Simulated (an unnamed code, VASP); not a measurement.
# One calculation of Cu, two programs

```xyz
1
Lattice="0.0000 1.7588 1.7588 1.7588 0.0000 1.7588 1.7588 1.7588 0.0000" Properties=species:S:1:pos:R:3 pbc="T T T"
Cu    0.0000    0.0000    0.0000
```

Alike in both runs: task single point; functional LDA; k mesh 15 × 15 × 15; occupations fermi-dirac, width 0.1 eV; no spin polarisation.

```csv
,VASP,unnamed code
version,VASP 6.6.1,unnamed code
potentials or method,"VASP PAW LDA potentials, release 64 (Cu), cutoff 520 eV","plane waves (600 eV) with PAW, scalar-relativistic"
valence electrons in the cell,11,19
```

The unnamed code gave:

```
pressure (GPa) : 0.0
```

**Question.** Estimate VASP's values.

**Answer.** Pressure (GPa): 0.9.

LDA's correlation is that of Perdew and Zunger in VASP and of Perdew and Wang (1992) in the unnamed code. VASP's potentials hold 11 valence electrons a cell and the unnamed code's 19, so a difference there can come from the potentials and not from the codes.

Cost of the runs:

|  | VASP | unnamed code |
| --- | --- | --- |
| wall time | not given | 2.1 s |
| run on | 1 core | 2 threads |
| processor | AMD EPYC 7R13 (Zen 3) | Arm Neoverse N1 |
| launch command | `mpirun -np 1 vasp_std > vasp.out` | `dft run input.yaml --threads 2 --pin off --max-ram 5120MiB --backend cpu --events-out ev --progress --plain --runs-dir out` |

Each run was timed once on a shared host, so it is rough. A time includes anything else that the run computed. The unnamed code was a development build. These times show the scale of the cost.
